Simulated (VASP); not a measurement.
# SnTeS in VASP: notebook

Aim: see how the results for SnTeS move with the level of theory and the settings. Levels: PBE, PBEsol. Tasks: relaxation of cell and atoms.

Program: VASP 6.6.1. These are calculated values, not measurements. Logs are shortened: lines on timing, memory, paths and dates and some standing lists are left out, and cuts for length are marked.

## Step 1: The cell of the first run

The cell holds a slab with vacuum, 3 atoms: a = 3.906 Å, b = 3.906 Å, c = 18.000 Å, α = 90.00°, β = 90.00°, γ = 120.00°.

## Step 2: Relaxation of cell and atoms, PBE

Input file INCAR:

```
SYSTEM = SnTeS
ALGO = Normal ; DIPOL = 0.5 0.5 0.500
EDIFF = 1E-7 ; EDIFFG = -0.005
ENCUT = 500 ; GGA = PE
GGA_COMPAT = .FALSE. ; IBRION = 2
IDIPOL = 3 ; ISIF = 3
ISMEAR = -1 ; LASPH = .TRUE.
LATTICE_CONSTRAINTS = .TRUE. .TRUE. .FALSE. ; LCHARG = .FALSE.
LDIPOL = .TRUE. ; LREAL = .FALSE.
LWAVE = .FALSE. ; NELM = 120
NELMDL = -8 ; NELMIN = 4
NSW = 80 ; PREC = Accurate
SIGMA = 0.02
```

Input file KPOINTS:

```
k-points
0
G
  12 12 1
  0 0 0
```

Input file POSCAR:

```
SnTeS
1.0
    3.9060735200      0.0000000000      0.0000000000
   -1.9530367600      3.3827588974      0.0000000000
    0.0000000000      0.0000000000     18.0000000000
Sn S Te
1 1 1
Direct
    0.0000000000      0.0000000000      0.5000000000
    0.3333333333      0.6666666667      0.5881770118
    0.6666666667      0.3333333333      0.4118229882
```

Potentials or basis: VASP PAW PBE potentials, release 64 (Sn_d, S, Te).

Command:

```
cat potpaw_PBE.64/Sn_d/POTCAR potpaw_PBE.64/S/POTCAR potpaw_PBE.64/Te/POTCAR > POTCAR
mpirun -np 1 vasp_std > vasp.out
```

OUTCAR:

```text
SYSTEM = SnTeS
   EDIFF = 1E-7
   EDIFFG = -0.005
   ENCUT = 500
   GGA = PE
   IBRION = 2
   ISIF = 3
   ISMEAR = -1
   LASPH = .TRUE.
   LREAL = .FALSE.
   NELM = 120
   NELMDL = -8
   NELMIN = 4
   NSW = 80
   PREC = Accurate

 ion  position               nearest neighbor table
   1  0.000  0.000  0.500-   2 2.76   3 2.76   3 2.76   2 2.76   3 2.76   2 2.76
   2  0.333  0.667  0.588-   1 2.76   1 2.76   1 2.76
   3  0.667  0.333  0.412-   1 2.76   1 2.76   1 2.76

  LATTYP: Found a hexagonal cell.
 ALAT       =     3.9060735200
 C/A-ratio  =     4.6082081937

  Lattice vectors:

 A1 = (   3.9060735200,   0.0000000000,   0.0000000000)
 A2 = (  -1.9530367600,   3.3827588974,   0.0000000000)
 A3 = (   0.0000000000,   0.0000000000,  18.0000000000)

Analysis of symmetry for initial positions (statically):
=====================================================================
 Subroutine PRICEL returns:
 Original cell was already a primitive cell.

 Routine SETGRP: Setting up the symmetry group for a
 hexagonal supercell.

 Subroutine GETGRP returns: Found  6 space group operations
 (whereof  6 operations were pure point group operations)
 out of a pool of 24 trial point group operations.

The static configuration has the point symmetry C_3v.

Analysis of symmetry for dynamics (positions and initial velocities):
=====================================================================
 Subroutine PRICEL returns:
 Original cell was already a primitive cell.

 Routine SETGRP: Setting up the symmetry group for a
 hexagonal supercell.

 Subroutine GETGRP returns: Found  6 space group operations
 (whereof  6 operations were pure point group operations)
 out of a pool of 24 trial point group operations.

The dynamic configuration has the point symmetry C_3v.

 Subroutine INISYM returns: Found  6 space group operations
 (whereof  6 operations are pure point group operations),
 and found     1 'primitive' translations

----------------------------------------------------------------------------------------

                                     Primitive cell

  volume of cell :     237.8395

  direct lattice vectors                    reciprocal lattice vectors
     3.906073520  0.000000000  0.000000000     0.256011566  0.147808347  0.000000000
    -1.953036760  3.382758897  0.000000000     0.000000000  0.295616693  0.000000000
     0.000000000  0.000000000 18.000000000     0.000000000  0.000000000  0.055555556

  length of vectors
     3.906073520  3.906073520 18.000000000     0.295616693  0.295616693  0.055555556

  position of ions in fractional coordinates (direct lattice)
     0.000000000  0.000000000  0.500000000
     0.333333333  0.666666667  0.588177012
     0.666666667  0.333333333  0.411822988

  ion indices of the primitive-cell ions
   primitive index   ion index
                 1           1
                 2           2
                 3           3

----------------------------------------------------------------------------------------

 KPOINTS: k-points

Automatic generation of k-mesh.
 Grid dimensions read from file:
 generate k-points for:   12   12    1

 Generating k-lattice:

  Cartesian coordinates                     Fractional coordinates (reciprocal lattice)
     0.021334297  0.012317362  0.000000000     0.083333333  0.000000000  0.000000000
     0.000000000  0.024634724  0.000000000     0.000000000  0.083333333  0.000000000
     0.000000000  0.000000000  0.055555556     0.000000000  0.000000000  1.000000000

  Length of vectors
     0.024634724  0.024634724  0.055555556

  Shift w.r.t. Gamma in fractional coordinates (k-lattice)
     0.000000000  0.000000000  0.000000000

 Subroutine IBZKPT returns following result:
 ===========================================

 Found     19 irreducible k-points:

 Following reciprocal coordinates:
            Coordinates               Weight
  0.000000  0.000000  0.000000      1.000000
  0.083333  0.000000  0.000000      6.000000
  0.166667  0.000000  0.000000      6.000000
  0.250000  0.000000  0.000000      6.000000
  0.333333  0.000000  0.000000      6.000000
  0.416667 -0.000000  0.000000      6.000000
[... 11 lines left out ...]
  0.333333  0.250000  0.000000     12.000000
  0.333333  0.333333  0.000000      2.000000
   k-points           NKPTS =     19   k-points in BZ     NKDIM =     19   number of bands    NBANDS=     17
   number of dos      NEDOS =    301   number of ions     NIONS =      3
   total plane-waves  NPLWV = 109760
   dimension x,y,z NGX =    28 NGY =   28 NGZ =  140
   dimension x,y,z NGXF=    56 NGYF=   56 NGZF=  280
   ions per type =               1   1   1
   NGX,Y,Z   is equivalent  to a cutoff of  11.92, 11.92, 12.93 a.u.
   NGXF,Y,Z  is equivalent  to a cutoff of  23.83, 23.83, 25.86 a.u.
 SYSTEM =  SnTeS
   PREC   = accura    normal or accurate (medium, high low for compatibility)
   ISTART =      0    job   : 0-new  1-cont  2-samecut
   ICHARG =      2    charge: 1-file 2-atom 10-const
   ISPIN  =      1    spin polarized calculation?
   LNONCOLLINEAR =      F non collinear calculations
   LSORBIT =      F    spin-orbit coupling
   LASPH  =      T    aspherical Exc in radial PAW
   ENCUT  =  500.0 eV  36.75 Ry    6.06 a.u.   7.12  7.12 32.82*2*pi/ulx,y,z
   NELM   =    120;   NELMIN=  4; NELMDL= -8     # of ELM steps
   EDIFF  = 0.1E-06   stopping-criterion for ELM
   LREAL  =      F    real-space projection
   EDIFFG = -.5E-02   stopping-criterion for IOM
   NSW    =     80    number of steps for IOM
   IBRION =      2    ionic relax: 0-MD 1-quasi-New 2-CG
   NFREE  =      1    steps in history (QN), initial steepest desc. (CG)
   ISIF   =      3    stress and relaxation
   ISYM   =      2    0-nonsym 1-usesym 2-fastsym
   POTIM  = 0.5000    time-step for ionic-motion
   TEBEG  =    0.0;   TEEND  =   0.0 temperature during run
   PSTRESS=    0.0 pullay stress
   NELECT =      26.0000    total number of electrons
   NUPDOWN=      -1.0000    fix difference up-down
   EMIN   =  10.00;   EMAX   =-10.00  energy-range for DOS
   EFERMI =   0.00;   METHOD = LEGACY
   ISMEAR =    -1;   SIGMA  =   0.02  broadening in eV -4-tet -1-fermi 0-gaus
   EFERMI_NEDOS =   21; number of points for ismear=-14 and -15
   IALGO  =     38    algorithm
   IMIX   =      4    mixing-type and parameters
     AMIX     =   0.40;   BMIX     =  1.00
     AMIX_MAG =   1.60;   BMIX_MAG =  1.00
  volume/ion in A,a.u.               =      79.28       535.01
  Fermi-wavevector in a.u.,A,eV,Ry     =   0.782777  1.479234  8.336828  0.612740
  Thomas-Fermi vector in A             =   1.886570
   LORBIT       =      0    0 simple, 1 ext, 2 COOP (PROOUT), +10 PAW based schemes
   GGA     = PE    functional components
   LHFCALC =     F    Hartree Fock is set to
   AEXX    =    0.0000 exact exchange contribution
   IVDW    =     0    specifies the selected vdW correction
   LEPSILON=     F    determine dielectric tensor
   LRPA    =     F    only Hartree local field effects (RPA)
 conjugate gradient relaxation of ions
 non-spin polarized calculation
  energy-cutoff  :      500.00
  volume of cell :      237.84
 maximum number of plane-waves:      6063
   NGX = 15   NGY = 15   NGZ = 65

 dipolmoment           0.000000      0.000000     -0.000007 electrons x Angstroem

--------------------------------------- Ionic step        1  -------------------------------------------

 number of electron      25.9999997 magnetization

 Free energy of the ion-electron system (eV)
  ---------------------------------------------------
  ext. energy  EPLUGINS =         0.00000000
  ---------------------------------------------------
  free energy    TOTEN  =       -11.18277092 eV

  energy without entropy =      -11.18277074  energy(sigma->0) =      -11.18277083

------------------------ aborting loop because EDIFF is reached ----------------------------------------

  FORCE on cell =-STRESS in cart. coord.  units (eV):
  Direction    XX          YY          ZZ          XY          YZ          ZX
  --------------------------------------------------------------------------------------
  -------------------------------------------------------------------------------------
  Total        1.9216690      1.9216690      1.8224718      0.0000000      0.0000000      0.0000000
  in kB       12.9450938     12.9450938     12.2768640      0.0000000      0.0000000      0.0000000
  external PRESSURE =      12.7223505 kB  Pullay stress =       0.0000000 kB
[... 92 lines left out ...]
  FREE ENERGIE OF THE ION-ELECTRON SYSTEM (eV)
  ---------------------------------------------------
  free  energy   TOTEN  =       -11.4916117545 eV

  energy  without entropy=      -11.4900770419  energy(sigma->0) =      -11.49084440

[... ionic steps 4 to 9 ...]

--------------------------------------- Ionic step       10  -------------------------------------------

 number of electron      26.0000011 magnetization

------------------------ aborting loop because EDIFF is reached ----------------------------------------
[... 69 lines left out ...]
--------------------------------------- Ionic step       12  -------------------------------------------

 number of electron      26.0000012 magnetization

 dipolmoment           0.000000      0.000000      0.049489 electrons x Angstroem

 Free energy of the ion-electron system (eV)
  ---------------------------------------------------
  ext. energy  EPLUGINS =         0.00000000
  ---------------------------------------------------
  free energy    TOTEN  =       -11.53592412 eV

  energy without entropy =      -11.53491583  energy(sigma->0) =      -11.53541998

 E-fermi :  -1.3877     XC(G=0):  -3.8823

 val. band max:       -1.4260183492   @ k =   0.1667   0.0000   0.0000
 cond. band min:      -1.2533850606   @ k =   0.4167   0.0833   0.0000
 fundamental gap:      0.1726332886
 Fermi energy:        -1.3876517762

 k-point     1 :       0.0000    0.0000    0.0000
  band No.  band energies     occupation
      1     -23.1827      2.00000
      2     -23.1827      2.00000
      3     -23.1554      2.00000
      4     -23.1444      2.00000
      5     -23.1444      2.00000
      6     -14.9732      2.00000
[... 359 lines left out ...]
      6     -13.6180      2.00000
[... 9 lines left out ...]
     16       3.0909      0.00000
     17       3.6342      0.00000

------------------------ aborting loop because EDIFF is reached ----------------------------------------

 vacuum level on the upper side and lower side of the slab       (xc-potential included)         0.240        -0.425

  FORCE on cell =-STRESS in cart. coord.  units (eV):
  Direction    XX          YY          ZZ          XY          YZ          ZX
  --------------------------------------------------------------------------------------
  -------------------------------------------------------------------------------------
  Total       -0.0002722     -0.0002722     -0.0116848     -0.0000000      0.0000000      0.0000000
  in kB       -0.0018439     -0.0018439     -0.0791593     -0.0000000      0.0000000      0.0000000
  external PRESSURE =      -0.0276157 kB  Pullay stress =       0.0000000 kB
[... 18 lines left out ...]
  FREE ENERGIE OF THE ION-ELECTRON SYSTEM (eV)
  ---------------------------------------------------
  free  energy   TOTEN  =       -11.5359241189 eV

  energy  without entropy=      -11.5349158335  energy(sigma->0) =      -11.53541998

 reached required accuracy - stopping structural energy minimisation

 vacuum level on the upper side and lower side of the slab         4.102         3.418
```

It took 8.1 min on 1 thread of AMD EPYC 9R45 (Zen 5), shared host; peak memory 0.37 GiB.

Results:

```yaml
Free_energy: -11.5359 eV
Relaxed_cell: a = 3.895 Å, b = 3.895 Å, c = 18.000 Å, α = 90.00°, β = 90.00°, γ = 120.00°
Space_group_after_relaxing_to_0.1_Å: P3m1 (No. 156)
Energy_gained_by_relaxing: 117.7 meV/atom
Ionic_steps: 12
Band_gap_on_the_k_mesh: zero (bands 13 and 14 overlap by 0.46 eV)
```

Forces in eV/Å, atoms in the order of the input:
```
Sn   0.000  0.000  0.002
S    0.000  0.000  0.001
Te   0.000  0.000 -0.003
```

The path:
| step | energy change (eV) | largest force (eV/Å) | pressure (GPa) | volume (Å³) |
| --- | --- | --- | --- | --- |
| 1 | 0.0000 | 3.0803 | 1.27 | 237.84 |
| 2 | -0.2964 | 0.1323 | -0.78 | 252.77 |
| 3 | -0.3088 | 0.3335 | -0.51 | 249.90 |
| 4 | -0.3387 | 0.2527 | 0.06 | 241.84 |
| 5 | -0.3399 | 0.2922 | 0.23 | 239.76 |
| 6 | -0.3465 | 0.2437 | 0.17 | 238.52 |
| 7 | -0.3506 | 0.1973 | 0.11 | 236.94 |
| 8 | -0.3509 | 0.2087 | 0.09 | 236.37 |
| 9 | -0.3530 | 0.0398 | -0.06 | 236.98 |
| 10 | -0.3531 | 0.0154 | -0.03 | 236.86 |
| 11 | -0.3531 | 0.0110 | 0.01 | 236.31 |
| 12 | -0.3532 | 0.0025 | 0.00 | 236.50 |

Final structure:
```xyz
3
Lattice="3.8951 0.0000 0.0000 -1.9475 3.3732 0.0000 0.0000 0.0000 18.0000" Properties=species:S:1:pos:R:3 pbc="T T T"
Sn    0.0000    0.0000    9.1564
S     0.0000    2.2488   10.5783
Te    1.9475    1.1244    7.2652
```

Levels at points of the mesh, in eV from the Fermi level:
```
           k point  band 9  band 10  band 11  band 12  band 13  band 14  band 15  band 16  band 17
(0.00, 0.00, 0.00)   -1.90    -1.85    -1.85     0.25     0.25     0.48     2.95     3.67     3.67
(0.50, 0.00, 0.00)   -4.88    -3.01    -2.93    -1.45    -0.67    -0.22     3.26     4.14     4.69
```

Caveat: the relaxation moved the vacuum too, so the length across it says nothing of the material; spin-orbit coupling is left out, which moves the levels of the heavy elements.

## Step 3: Relaxation of cell and atoms, PBEsol

This run uses another cell than the first one.

Input file INCAR:

```
SYSTEM = SnTeS
ALGO = Normal
DIPOL = 0.5 0.5 0.299
EDIFF = 1E-7
EDIFFG = -0.005
ENCUT = 500
GGA = PS
GGA_COMPAT = .FALSE.
IBRION = 2
IDIPOL = 3
ISIF = 3
ISMEAR = -1
LASPH = .TRUE.
LATTICE_CONSTRAINTS = .TRUE. .TRUE. .FALSE.
LCHARG = .FALSE.
LDIPOL = .TRUE.
LREAL = .FALSE.
LWAVE = .FALSE.
NELM = 120
NELMDL = -8
NELMIN = 4
NSW = 80
PREC = Accurate
SIGMA = 0.02
```

KPOINTS is that of step 2.

Input file POSCAR:

```
SnTeS
1.0
    3.8970911940      0.0000000000      0.0000000000
   -1.9485455970      3.3749799749      0.0000000000
    0.0000000000      0.0000000000     30.1487448496
Sn S Te
1 1 1
Direct
    0.0000000000      0.0000000000      0.3036964753
    0.3333333333      0.6666666667      0.3508359060
    0.6666666667      0.3333333333      0.2410272891
```

Potentials or basis: VASP PAW PBE potentials, release 64 (Sn_d, S, Te).

Command:

```
cat potpaw_PBE.64/Sn_d/POTCAR potpaw_PBE.64/S/POTCAR potpaw_PBE.64/Te/POTCAR > POTCAR
mpirun -np 1 vasp_std > vasp.out
```

Run time: 7.7 min. Hardware: 1 thread of AMD EPYC 9R45 (Zen 5), shared host; peak memory 0.52 GiB.

Results (log left out):

* Free energy: -12.5904 eV
* Relaxed cell: a = 3.828 Å, b = 3.828 Å, c = 30.149 Å, α = 90.00°, β = 90.00°, γ = 120.00°
* Space group after relaxing (to 0.1 Å): P3m1 (No. 156)
* Energy gained by relaxing: 8.9 meV/atom
* Ionic steps: 7
* Largest force after relaxing: 0.003 eV/Å
* Band gap on the k mesh: zero (bands 13 and 14 overlap by 0.58 eV)

Forces on the atoms (eV/Å):
```
Sn   0.000  0.000  0.003
S    0.000  0.000  0.001
Te   0.000  0.000 -0.003
```

Step by step:
| step | energy change (eV) | largest force (eV/Å) | pressure (GPa) | volume (Å³) |
| --- | --- | --- | --- | --- |
| 1 | 0.0000 | 0.2645 | -0.49 | 396.53 |
| 2 | -0.0244 | 0.1024 | 0.16 | 379.12 |
| 3 | -0.0268 | 0.0178 | 0.00 | 382.99 |
| 4 | -0.0268 | 0.0125 | -0.01 | 383.26 |
| 5 | -0.0268 | 0.0054 | -0.01 | 383.16 |
| 6 | -0.0268 | 0.0103 | -0.01 | 382.97 |
| 7 | -0.0268 | 0.0034 | 0.00 | 382.64 |

Final structure:
```
CELL_PARAMETERS angstrom
3.82823 0.00000 0.00000
-1.91411 3.31534 0.00000
0.00000 0.00000 30.14874
ATOMIC_POSITIONS crystal
Sn 0.00000 0.00000 0.30364
S 0.33333 0.66667 0.35063
Te 0.66667 0.33333 0.24129
```

Levels at points of the mesh, in eV from the Fermi level:
```csv
k point,band 9,band 10,band 11,band 12,band 13,band 14,band 15,band 16,band 17
"(0.00, 0.00, 0.00)",-2.11,-1.93,-1.93,0.29,0.29,0.54,2.98,3.68,3.68
"(0.50, 0.00, 0.00)",-5.23,-3.19,-3.17,-1.61,-0.72,-0.29,3.16,3.99,4.41
```

Caveat: the relaxation moved the vacuum too, so the length across it says nothing of the material; the PAW data sets were made with another functional, which shifts forces and pressure a little; spin-orbit coupling is left out, which moves the levels of the heavy elements.

The gap in the log of VASP goes by the Fermi energy; the results here count the filled bands.